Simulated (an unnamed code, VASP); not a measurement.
# Two plane-wave programs on MnSn3

INCAR

```
SYSTEM = MnSn3
PREC = Accurate
ENCUT = 600
EDIFF = 1E-6
ISMEAR = 0
SIGMA = 0.1
LREAL = .False.
LASPH = .True.
NELM = 150
ALGO = Fast
ISIF = 3
LWAVE = .False.
LCHARG = .False.
ISPIN = 2
MAGMOM = 0 0 0 4.07
LORBIT = 11
LMAXMIX = 4
GGA = PE
IBRION = 2
NSW = 100
EDIFFG = -0.05
```

KPOINTS

```
regular mesh
0
Gamma
  6 6 6
  0 0 0
```

The input POSCAR:

```
MnSn3
1.0
    4.2763074099      0.0000000000      0.0000000000
    0.0000000000      4.2763074099      0.0000000000
    0.0000000000      0.0000000000      4.2763074099
Sn Mn
3 1
Direct
    0.0000000000      0.5000000000      0.5000000000
    0.5000000000      0.0000000000      0.5000000000
    0.5000000000      0.5000000000      0.0000000000
    0.0000000000      0.0000000000      0.0000000000
```

Input for the unnamed code:

```yaml
crystal:
  lattice:
    - [4.2763074099, 0.0, 0.0]
    - [0.0, 4.2763074099, 0.0]
    - [0.0, 0.0, 4.2763074099]
  atoms:
    - { symbol: Sn, position: [0.0, 0.5, 0.5] }
    - { symbol: Sn, position: [0.5, 0.0, 0.5] }
    - { symbol: Sn, position: [0.5, 0.5, 0.0] }
    - { symbol: Mn, position: [0.0, 0.0, 0.0], spin: 4.07 }
basis:
  ecutwfc: 420
kpoints:
  mp_grid: { grid: [6, 6, 6] }
hamiltonian:
  xc: pbe
scf:
  occupations: { method: gaussian, width: 0.1 }
output:
  forces: true
  stress: true
  eigenvalues: true
  populations: true
magnetization:
  spin_polarized: true
relax:
  adjacent_minimum: "off"
  f_tol: 0.05
  max_steps: 80
  cell: { stress_tol: 0.5 }
```

Alike in both runs: task relaxation of cell and atoms; functional PBE; k mesh 6 × 6 × 6; occupations gaussian, width 0.1 eV; collinear spin.

|  | VASP | unnamed code |
| --- | --- | --- |
| version | VASP 6.6.1 | unnamed code |
| potentials or method | VASP PAW PBE potentials, release 64 (Sn_d, Mn_pv) | scalar-relativistic, plane waves, PAW |
| plane-wave cutoff (eV) | 600 | 420 |
| valence electrons in the cell | 55 | 57 |

VASP gave:

* gap on the k mesh at the Fermi level, each at its own relaxed structure (eV): none
* net moment per atom (μB): 1.03
* size of the moment on the site where the two differ most (μB): 4.00
* relaxed volume (Å³/atom): 24.26
* relaxed length of the cell vector where the two differ most in proportion (Å): 4.596

Task: What did the unnamed code give for the same quantities?

Result: gap on the k mesh at the Fermi level, each at its own relaxed structure (eV): none; net moment per atom (μB): 1.03; size of the moment on the site where the two differ most (μB): 4.19; relaxed volume (Å³/atom): 24.23; relaxed length of the cell vector where the two differ most in proportion (Å): 4.593.

Site moments also hang on the region over which each program counts them. A gap of «none» marks a metal or a gap that the smearing closes. VASP's potentials hold 55 valence electrons a cell and the unnamed code's 57, so a difference there can come from the potentials and not from the codes.

Noted on VASP's run: the volume moved by over 15 %.

Cost of the runs:

- unnamed code: 98 s of wall time on 1 thread of an Intel Xeon at 2.5 GHz (Skylake/Cascade Lake), started by `dft run input.yaml --threads 1 --pin off --max-ram 2560MiB --backend cpu --events-out ev --progress --plain --runs-dir out`.

Each time is that of a single run on a shared host, so it is rough. The unnamed code's time covers its whole relaxation, of 5 steps. The unnamed code was a development build. These times show the scale of the cost.
